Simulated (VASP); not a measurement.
**In2SiH2: single point with PBE**

In2SiH2:

```xyz
10
Lattice="3.9495 2.2802 3.7039 -3.9495 2.2802 3.7039 0.0000 -4.5605 3.7039" Properties=species:S:1:pos:R:3 pbc="T T T"
In    2.4142   -1.3938    6.1289
In    0.0000    2.7876    6.1289
In   -2.4142   -1.3938    6.1289
In    0.0000    0.0000    3.4289
Si    0.0000    0.0000    6.1261
Si    0.0000    0.0000    0.8403
H    -1.4056    0.8115    6.0839
H     0.0000   -1.6230    6.0839
H     1.4056    0.8115    6.0839
H     0.0000    0.0000    7.7142
```

The cell was generated, and may not be a known phase.

| Property | Result |
| --- | --- |
| Program | VASP 6.6.1 |
| Task | single point |
| Functional | PBE |
| Potentials or basis | VASP PAW PBE potentials, release 64 (In_d, Si, H) |
| Cutoff | 500 eV |
| k mesh | 2 × 2 × 2 |
| Occupations | gaussian, width 0.15 eV |
| Spin | no spin polarisation |
| Dipole correction | no |
| Further INCAR settings | ALGO = Normal; EDIFF = 1e-06; NBANDS = 43 |

```
Pressure               : -0.3 GPa
Largest force          : 0.075 eV/Å
Band gap on the k mesh : zero (bands 32 and 33 overlap by 0.18 eV)
```

Forces on the atoms (eV/Å):
```
In  -0.003  0.002 -0.027
In   0.000 -0.003 -0.027
In   0.003  0.002 -0.027
In   0.000  0.000 -0.016
Si   0.000  0.000  0.027
Si   0.000  0.000  0.075
H    0.032 -0.018 -0.008
H    0.000  0.037 -0.008
H   -0.032 -0.018 -0.008
H    0.000  0.000  0.019
```

Stress tensor (GPa, compression positive):
```
-0.15  0.00  0.00
 0.00 -0.15  0.00
 0.00  0.00 -0.62
```

Levels at points of the mesh, in eV from the Fermi level:
| k point | band 28 | band 29 | band 30 | band 31 | band 32 | band 33 | band 34 | band 35 | band 36 | band 37 |
| --- | --- | --- | --- | --- | --- | --- | --- | --- | --- | --- |
| (0.00, 0.00, 0.00) | -3.22 | -2.83 | -0.97 | -0.97 | -0.80 | 1.53 | 1.53 | 2.02 | 2.13 | 2.13 |
| (0.50, 0.00, 0.00) | -2.91 | -1.80 | -0.86 | -0.71 | -0.44 | -0.03 | 0.93 | 1.55 | 1.59 | 2.49 |
| (0.50, 0.50, 0.00) | -2.98 | -2.73 | -0.93 | -0.66 | -0.63 | 0.74 | 1.98 | 2.10 | 2.19 | 2.68 |
| (0.50, 0.50, 0.50) | -3.96 | -1.53 | -0.22 | 0.14 | 0.14 | 2.10 | 2.19 | 2.19 | 3.46 | 3.46 |

Wall time 48 s on 1 thread of Intel Xeon 8481C, on a shared host, peak memory 0.33 GiB.

Caveat: the k points lie up to 0.54 Å⁻¹ apart; spin-orbit coupling is left out, which moves the levels of the heavy elements.
